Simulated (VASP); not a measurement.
MgSi64 (a cell with a defect):

```
Mg Si
1.0
    10.86200    0.00000    0.00000
     0.00000   10.86200    0.00000
     0.00000    0.00000   10.86200
Mg Si
1 64
Cartesian
  9.5043 9.5043 9.5043
  0.0852 0.0852 0.0852
  -0.0130 2.7377 2.7377
  2.7377 -0.0130 2.7377
  2.7377 2.7377 -0.0130
  1.4308 1.4308 1.4308
  1.3633 4.0732 4.0732
  4.0732 1.3633 4.0732
  4.0732 4.0732 1.3633
  0.0069 0.0069 5.4178
  0.0069 2.7287 8.1396
  2.7287 0.0069 8.1396
  2.7182 2.7182 5.4283
  1.3600 1.3600 6.7865
  1.3566 4.0732 9.5043
  4.0732 1.3566 9.5043
  4.0732 4.0732 6.7832
  0.0069 5.4178 0.0069
  0.0069 8.1396 2.7287
  2.7182 5.4283 2.7182
  2.7287 8.1396 0.0069
  1.3600 6.7865 1.3600
  1.3566 9.5043 4.0732
  4.0732 6.7832 4.0732
  4.0732 9.5043 1.3566
  -0.0130 5.4088 5.4088
  0.0852 8.0613 8.0613
  2.7377 5.4088 8.1595
  2.7377 8.1595 5.4088
  1.4308 6.7157 6.7157
  1.3985 9.5043 9.5043
  4.0732 6.7899 9.5043
  4.0732 9.5043 6.7899
  5.4178 0.0069 0.0069
  5.4283 2.7182 2.7182
  8.1396 0.0069 2.7287
  8.1396 2.7287 0.0069
  6.7865 1.3600 1.3600
  6.7832 4.0732 4.0732
  9.5043 1.3566 4.0732
  9.5043 4.0732 1.3566
  5.4088 -0.0130 5.4088
  5.4088 2.7377 8.1595
  8.0613 0.0852 8.0613
  8.1595 2.7377 5.4088
  6.7157 1.4308 6.7157
  6.7899 4.0732 9.5043
  9.5043 1.3985 9.5043
  9.5043 4.0732 6.7899
  5.4088 5.4088 -0.0130
  5.4088 8.1595 2.7377
  8.1595 5.4088 2.7377
  8.0613 8.0613 0.0852
  6.7157 6.7157 1.4308
  6.7899 9.5043 4.0732
  9.5043 6.7899 4.0732
  9.5043 9.5043 1.3985
  5.4283 5.4283 5.4283
  5.4178 8.1396 8.1396
  8.1396 5.4178 8.1396
  8.1396 8.1396 5.4178
  6.7865 6.7865 6.7865
  6.7480 9.5043 9.5043
  9.5043 6.7480 9.5043
  9.5043 9.5043 6.7480
```

Base run:

| Item | Value |
| --- | --- |
| Program | VASP 6.6.1 |
| Functional | r2SCAN |
| Potentials or basis | VASP PAW PBE potentials, release 64 (Mg, Si) |
| Cutoff | 520 eV |
| k mesh | 2 × 2 × 2, shifted |
| Occupations | gaussian, width 0.01 eV |
| Spin | no spin polarisation |

Its results: pressure 1.2 GPa; largest force 0.088 eV/Å.

The run is repeated on the same cell with these changes: functional from r2SCAN to LDA; potentials or basis from VASP PAW PBE potentials, release 64 (Mg, Si) to VASP PAW LDA potentials, release 64 (Mg, Si). What comes out?

Pressure -0.8 GPa; largest force 0.056 eV/Å.

Caveats: the PAW data sets were made with another functional, which shifts forces and pressure a little (at least some runs).

Of two timed runs behind this (inputs of 65 atoms), the shorter took 51 s of wall time and the longer 3.1 min, on one NVIDIA H100 GPU, with one MPI rank of Intel Xeon Platinum 8481C (Sapphire Rapids). Launch command: `mpirun -np 1 vasp_std > vasp.out`. The hosts and some GPUs were shared with other jobs, which can slow a run.
